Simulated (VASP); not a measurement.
# MoS2 in VASP: notebook

Runs on MoS2. Level: PBEsol. Tasks: single point.

Everything below comes from runs of VASP 6.6.1. Logs are shortened: lines on timing, memory, paths and dates and some standing lists are left out, and cuts for length are marked.

### Step 1. The cell of the first run

The cell holds a sheet with vacuum, 3 atoms: a = 3.109 Å, b = 3.109 Å, c = 18.120 Å, α = 90.00°, β = 90.00°, γ = 120.00°.

### Step 2. Single point, PBEsol

Contents of INCAR:

```
SYSTEM = MoS2
PREC     = Accurate       ! precision mode
ENCUT    = 520            ! plane-wave cutoff, eV
EDIFF    = 1E-6           ! SCF threshold, eV
ISMEAR   = 0              ! smearing method
SIGMA    = 0.01           ! smearing width, eV
LREAL    = .FALSE.        ! projectors in reciprocal space
LASPH    = .TRUE.         ! aspherical terms in the spheres
NELM     = 100            ! most SCF steps
ALGO     = Normal         ! electronic algorithm
ISIF     = 2              ! what is computed and relaxed
LWAVE    = .FALSE.        ! write WAVECAR
LCHARG   = .TRUE.         ! write CHGCAR
GGA      = PS             ! functional
LELF     = .TRUE.         ! ELF
LVHAR    = .TRUE.       
NBANDS   = 20             ! bands
```

Contents of KPOINTS:

```
regular mesh
0
G
  12 12 1
  0 0 0
```

Contents of POSCAR:

```
MoS2
1.0
    3.1091168899      0.0000000000      0.0000000000
   -1.5545584450      2.6925742100      0.0000000000
    0.0000000000      0.0000000000     18.1200000000
S Mo
2 1
Direct
    0.3333333333      0.6666666667      0.4133851658
    0.3333333333      0.6666666667      0.5866148342
    0.6666666667      0.3333333333      0.5000000000
```

Potentials or basis: VASP PAW PBE potentials, release 64 (S, Mo_sv).

Run with:

```bash
$ cat potpaw_PBE.64/S/POTCAR potpaw_PBE.64/Mo_sv/POTCAR > POTCAR
$ mpirun -np 1 vasp_std > vasp.out
```

OUTCAR:

```text
SYSTEM = MoS2
   PREC = Accurate
   ENCUT = 520
   EDIFF = 1E-6
   ISMEAR = 0
   LREAL = .FALSE.
   LASPH = .TRUE.
   NELM = 100
   ISIF = 2
   GGA = PS

 ion  position               nearest neighbor table
   1  0.333  0.667  0.413-   3 2.38   3 2.38   3 2.38
   2  0.333  0.667  0.587-   3 2.38   3 2.38   3 2.38
   3  0.667  0.333  0.500-   1 2.38   2 2.38   1 2.38   2 2.38   1 2.38   2 2.38

  LATTYP: Found a hexagonal cell.
 ALAT       =     3.1091168899
 C/A-ratio  =     5.8280214742

  Lattice vectors:

 A1 = (   3.1091168899,   0.0000000000,   0.0000000000)
 A2 = (  -1.5545584450,   2.6925742100,   0.0000000000)
 A3 = (   0.0000000000,   0.0000000000,  18.1200000000)

Analysis of symmetry for initial positions (statically):
=====================================================================
 Subroutine PRICEL returns:
 Original cell was already a primitive cell.

 Routine SETGRP: Setting up the symmetry group for a
 hexagonal supercell.

 Subroutine GETGRP returns: Found 12 space group operations
 (whereof 12 operations were pure point group operations)
 out of a pool of 24 trial point group operations.

The static configuration has the point symmetry D_3h.

Analysis of symmetry for dynamics (positions and initial velocities):
=====================================================================
 Subroutine PRICEL returns:
 Original cell was already a primitive cell.

 Routine SETGRP: Setting up the symmetry group for a
 hexagonal supercell.

 Subroutine GETGRP returns: Found 12 space group operations
 (whereof 12 operations were pure point group operations)
 out of a pool of 24 trial point group operations.

The dynamic configuration has the point symmetry D_3h.

 Subroutine INISYM returns: Found 12 space group operations
 (whereof 12 operations are pure point group operations),
 and found     1 'primitive' translations

----------------------------------------------------------------------------------------

                                     Primitive cell

  volume of cell :     151.6921

  direct lattice vectors                    reciprocal lattice vectors
     3.109116890  0.000000000  0.000000000     0.321634739  0.185695903  0.000000000
    -1.554558445  2.692574210  0.000000000     0.000000000  0.371391807  0.000000000
     0.000000000  0.000000000 18.120000000     0.000000000  0.000000000  0.055187638

  length of vectors
[... 76 lines left out ...]
   ENCUT  =  520.0 eV  38.22 Ry    6.18 a.u.   5.78  5.78 33.69*2*pi/ulx,y,z
   NELM   =    100;   NELMIN=  2; NELMDL= -5     # of ELM steps
   EDIFF  = 0.1E-05   stopping-criterion for ELM
   LREAL  =      F    real-space projection
   EDIFFG = 0.1E-04   stopping-criterion for IOM
   NSW    =      0    number of steps for IOM
   IBRION =     -1    ionic relax: 0-MD 1-quasi-New 2-CG
   NFREE  =      0    steps in history (QN), initial steepest desc. (CG)
   ISIF   =      2    stress and relaxation
   ISYM   =      2    0-nonsym 1-usesym 2-fastsym
   POTIM  = 0.5000    time-step for ionic-motion
   TEBEG  =    0.0;   TEEND  =   0.0 temperature during run
   PSTRESS=    0.0 pullay stress
   NELECT =      26.0000    total number of electrons
   NUPDOWN=      -1.0000    fix difference up-down
   EMIN   =  10.00;   EMAX   =-10.00  energy-range for DOS
   EFERMI =   0.00;   METHOD = LEGACY
   ISMEAR =     0;   SIGMA  =   0.01  broadening in eV -4-tet -1-fermi 0-gaus
   EFERMI_NEDOS =   21; number of points for ismear=-14 and -15
   IALGO  =     38    algorithm
   IMIX   =      4    mixing-type and parameters
     AMIX     =   0.40;   BMIX     =  1.00
     AMIX_MAG =   1.60;   BMIX_MAG =  1.00
  volume/ion in A,a.u.               =      50.56       341.22
  Fermi-wavevector in a.u.,A,eV,Ry     =   0.909379  1.718477 11.251615  0.826970
  Thomas-Fermi vector in A             =   2.033417
   LORBIT       =      0    0 simple, 1 ext, 2 COOP (PROOUT), +10 PAW based schemes
   GGA     = PS    functional components
   LHFCALC =     F    Hartree Fock is set to
   AEXX    =    0.0000 exact exchange contribution
   IVDW    =     0    specifies the selected vdW correction
   LEPSILON=     F    determine dielectric tensor
   LRPA    =     F    only Hartree local field effects (RPA)
 non-spin polarized calculation
 Gauss-broadening in eV      SIGMA  =   0.01
  energy-cutoff  :      520.00
  volume of cell :      151.69
 maximum number of plane-waves:      4128
 NGX is ok and might be reduce to    24

 number of electron      25.9999998 magnetization

 Free energy of the ion-electron system (eV)
  ---------------------------------------------------
  ext. energy  EPLUGINS =         0.00000000
  ---------------------------------------------------
  free energy    TOTEN  =       -23.41518297 eV

  energy without entropy =      -23.41518297  energy(sigma->0) =      -23.41518297

 E-fermi :  -1.3253     XC(G=0):  -4.3195

 val. band max:       -1.4292034522   @ k =   0.3333   0.3333   0.0000
 cond. band min:       0.4737208005   @ k =   0.1667   0.1667   0.0000
 fundamental gap:      1.9029242528
 Fermi energy:        -1.3253417525

 k-point     1 :       0.0000    0.0000    0.0000
  band No.  band energies     occupation
      1     -62.1123      2.00000
      2     -36.3473      2.00000
      3     -36.0398      2.00000
      4     -36.0398      2.00000
      5     -15.7550      2.00000
      6     -14.4104      2.00000
[... 426 lines left out ...]
     19       6.1684      0.00000
     20       8.2498      0.00000

------------------------ aborting loop because EDIFF is reached ----------------------------------------

  FORCE on cell =-STRESS in cart. coord.  units (eV):
  Direction    XX          YY          ZZ          XY          YZ          ZX
  --------------------------------------------------------------------------------------
  -------------------------------------------------------------------------------------
  Total        0.9473591      0.9473591     -0.0192359     -0.0000000      0.0000000     -0.0000000
  in kB       10.0060413     10.0060413     -0.2031704     -0.0000000      0.0000000     -0.0000000
  external PRESSURE =       6.6029707 kB  Pullay stress =       0.0000000 kB

 VOLUME and BASIS-vectors are now :
 -----------------------------------------------------------------------------
  energy-cutoff  :      520.00
  volume of cell :      151.69
      direct lattice vectors                 reciprocal lattice vectors
     3.109116890  0.000000000  0.000000000     0.321634739  0.185695903  0.000000000
    -1.554558445  2.692574210  0.000000000     0.000000000  0.371391807  0.000000000
     0.000000000  0.000000000 18.120000000     0.000000000  0.000000000  0.055187638

 POSITION                                       TOTAL-FORCE (eV/Angst)
 -----------------------------------------------------------------------------------
     -0.00000      1.79505      7.49054         0.000000      0.000000     -0.001384
     -0.00000      1.79505     10.62946         0.000000      0.000000      0.001384
      1.55456      0.89752      9.06000         0.000000     -0.000000      0.000000
 -----------------------------------------------------------------------------------
    total drift:                               -0.000000      0.000000      0.000000

  FREE ENERGIE OF THE ION-ELECTRON SYSTEM (eV)
  ---------------------------------------------------
  free  energy   TOTEN  =       -23.4151829710 eV

  energy  without entropy=      -23.4151829710  energy(sigma->0) =      -23.41518297
```

stdout:

```text
POSCAR found type information on POSCAR S Mo
 POSCAR found :  2 types and       3 ions
 scaLAPACK will be used
 -----------------------------------------------------------------------------
|                                                                             |
|                                                                             |
|     You enforced a specific xc type in the INCAR file but a different       |
|     I HOPE YOU KNOW WHAT YOU ARE DOING!                                     |
|                                                                             |
 -----------------------------------------------------------------------------

 LDA part: xc-table for (Slater+PW92), standard interpolation
 POSCAR, INCAR and KPOINTS ok, starting setup
 FFT: planning ... GRIDC
 FFT: planning ... GRID_SOFT
 FFT: planning ... GRID
 WAVECAR not read
 entering main loop
```

Run time: 3.2 min. Hardware: 1 thread of Intel Xeon 8259CL, shared host; peak memory 0.24 GiB.

Results:

```yaml
Free_energy: -23.4152 eV
Band_gap_on_the_k_mesh: 1.90 eV (least direct gap 1.94 eV)
```

Caveat: the PAW data sets were made with another functional, which shifts forces and pressure a little.

### Step 3. Single point, PBEsol

This run uses another cell than the first one.

Contents of INCAR:

```
PREC     = Accurate       # precision mode
ENCUT    = 520            # plane-wave cutoff, eV
EDIFF    = 1E-6           # SCF threshold, eV
ISMEAR   = 0              # smearing method
SIGMA    = 0.01           # smearing width, eV
LREAL    = F              # projectors in reciprocal space
LASPH    = T              # aspherical terms in the spheres
NELM     = 60             # most SCF steps
ALGO     = Normal         # electronic algorithm
ISIF     = 2              # what is computed and relaxed
LWAVE    = F              # write WAVECAR
LCHARG   = F              # write CHGCAR
GGA      = PS             # functional
NBANDS   = 20             # bands
```

Contents of KPOINTS:

```
Automatic mesh
0
Gamma
  12 12 1
```

Contents of POSCAR:

```
MoS2
1.0
    3.1248195005      0.0000000000      0.0000000000
   -1.5624097502      2.7061730697      0.0000000000
    0.0000000000      0.0000000000     18.1200000000
S Mo
2 1
Direct
    0.3333333333      0.6666666667      0.4136931455
    0.3333333333      0.6666666667      0.5863068545
    0.6666666667      0.3333333333      0.5000000000
```

Potentials or basis: VASP PAW PBE potentials, release 64 (S, Mo_sv).

Run with:

```bash
$ cat potpaw_PBE.64/S/POTCAR potpaw_PBE.64/Mo_sv/POTCAR > POTCAR
$ mpirun -np 1 vasp_std > vasp.out
```

OUTCAR:

```text
PREC = Accurate
   ENCUT = 520
   EDIFF = 1E-6
   ISMEAR = 0
   LREAL = F
   LASPH = T
   NELM = 60
   ISIF = 2
   GGA = PS

 ion  position               nearest neighbor table
   1  0.333  0.667  0.414-   3 2.39   3 2.39   3 2.39
   2  0.333  0.667  0.586-   3 2.39   3 2.39   3 2.39
   3  0.667  0.333  0.500-   1 2.39   2 2.39   1 2.39   2 2.39   1 2.39   2 2.39

  LATTYP: Found a hexagonal cell.
 ALAT       =     3.1248195005
 C/A-ratio  =     5.7987349340

  Lattice vectors:

 A1 = (   3.1248195005,   0.0000000000,   0.0000000000)
 A2 = (  -1.5624097502,   2.7061730697,   0.0000000000)
 A3 = (   0.0000000000,   0.0000000000,  18.1200000000)

Analysis of symmetry for initial positions (statically):
=====================================================================
 Subroutine PRICEL returns:
 Original cell was already a primitive cell.

 Routine SETGRP: Setting up the symmetry group for a
 hexagonal supercell.

 Subroutine GETGRP returns: Found 12 space group operations
[... 157 lines left out ...]
  ---------------------------------------------------
  free energy    TOTEN  =       -23.42253629 eV

  energy without entropy =      -23.42253629  energy(sigma->0) =      -23.42253629

 E-fermi :  -1.3899     XC(G=0):  -4.2967

 val. band max:       -1.4909789119   @ k =   0.3333   0.3333   0.0000
 cond. band min:       0.3824031430   @ k =   0.3333   0.3333   0.0000
 fundamental gap:      1.8733820549
 Fermi energy:        -1.3899367082

 k-point     1 :       0.0000    0.0000    0.0000
  band No.  band energies     occupation
      1     -62.1820      2.00000
      2     -36.4055      2.00000
      3     -36.1200      2.00000
      4     -36.1200      2.00000
      5     -15.7643      2.00000
      6     -14.4116      2.00000
[... 426 lines left out ...]
     19       6.1249      0.00000
     20       8.1860      0.00000

------------------------ aborting loop because EDIFF is reached ----------------------------------------

  FORCE on cell =-STRESS in cart. coord.  units (eV):
  Direction    XX          YY          ZZ          XY          YZ          ZX
  --------------------------------------------------------------------------------------
  -------------------------------------------------------------------------------------
  Total        0.4685818      0.4685818     -0.0186133      0.0000000     -0.0000000      0.0000000
  in kB        4.8995623      4.8995623     -0.1946240      0.0000000     -0.0000000      0.0000000
  external PRESSURE =       3.2015002 kB  Pullay stress =       0.0000000 kB

 VOLUME and BASIS-vectors are now :
 -----------------------------------------------------------------------------
  energy-cutoff  :      520.00
  volume of cell :      153.23
      direct lattice vectors                 reciprocal lattice vectors
     3.124819501  0.000000000  0.000000000     0.320018484  0.184762758  0.000000000
    -1.562409750  2.706173070  0.000000000     0.000000000  0.369525516  0.000000000
     0.000000000  0.000000000 18.120000000     0.000000000  0.000000000  0.055187638

 POSITION                                       TOTAL-FORCE (eV/Angst)
 -----------------------------------------------------------------------------------
     -0.00000      1.80412      7.49612         0.000000      0.000000     -0.001529
     -0.00000      1.80412     10.62388         0.000000     -0.000000      0.001529
      1.56241      0.90206      9.06000        -0.000000      0.000000      0.000000
 -----------------------------------------------------------------------------------
    total drift:                               -0.000000      0.000000      0.000000

  FREE ENERGIE OF THE ION-ELECTRON SYSTEM (eV)
  ---------------------------------------------------
  free  energy   TOTEN  =       -23.4225362928 eV

  energy  without entropy=      -23.4225362928  energy(sigma->0) =      -23.42253629
```

OSZICAR:

```text
N       E                     dE             d eps       ncg     rms          rms(c)
DAV:   1     0.164933200862E+03    0.16493E+03   -0.13807E+04   968   0.106E+03
DAV:   2    -0.139074903999E+02   -0.17884E+03   -0.17452E+03  1036   0.247E+02
DAV:   3    -0.246917089389E+02   -0.10784E+02   -0.10688E+02   968   0.555E+01
DAV:   4    -0.248642407515E+02   -0.17253E+00   -0.17229E+00  1012   0.759E+00
[... 14 lines left out ...]
DAV:  19    -0.234225220602E+02   -0.25293E-04   -0.14573E-06   768   0.375E-03    0.164E-03
DAV:  20    -0.234225325135E+02   -0.10453E-04   -0.49572E-07   820   0.206E-03    0.919E-04
DAV:  21    -0.234225350478E+02   -0.25343E-05   -0.88332E-08   668   0.801E-04    0.225E-04
DAV:  22    -0.234225361527E+02   -0.11049E-05   -0.49301E-08   636   0.489E-04    0.141E-04
DAV:  23    -0.234225362928E+02   -0.14010E-06   -0.44556E-09   560   0.211E-04
   1 F= -.23422536E+02 E0= -.23422536E+02  d E =-.358658E-48
```

stdout:

```text
POSCAR found type information on POSCAR S Mo
 POSCAR found :  2 types and       3 ions
 scaLAPACK will be used
 -----------------------------------------------------------------------------
|                                                                             |
|                                                                             |
|     You enforced a specific xc type in the INCAR file but a different       |
|     I HOPE YOU KNOW WHAT YOU ARE DOING!                                     |
|                                                                             |
 -----------------------------------------------------------------------------

 LDA part: xc-table for (Slater+PW92), standard interpolation
 POSCAR, INCAR and KPOINTS ok, starting setup
 FFT: planning ... GRIDC
 FFT: planning ... GRID_SOFT
 FFT: planning ... GRID
 WAVECAR not read
 entering main loop
```

Run time: 2.9 min. Hardware: 1 thread of Intel Xeon 8259CL, shared host; peak memory 0.24 GiB.

What came out:

| Quantity | Value |
| --- | --- |
| Free energy | -23.4225 eV |
| Band gap on the k mesh | 1.87 eV |

Levels at points of the mesh, in eV from the valence-band top:
```csv
k point,band 9,band 10,band 11,band 12,band 13,band 14,band 15,band 16,band 17,band 18
"(0.00, 0.00, 0.00)",-2.59,-1.92,-1.42,-1.42,-0.15,2.93,2.93,3.19,3.19,5.46
"(0.50, 0.00, 0.00)",-4.21,-3.20,-1.99,-0.84,-0.68,2.47,2.96,3.97,4.50,6.23
```

Caveat: the PAW data sets were made with another functional, which shifts forces and pressure a little.

(Continued in part 2 of 2.)
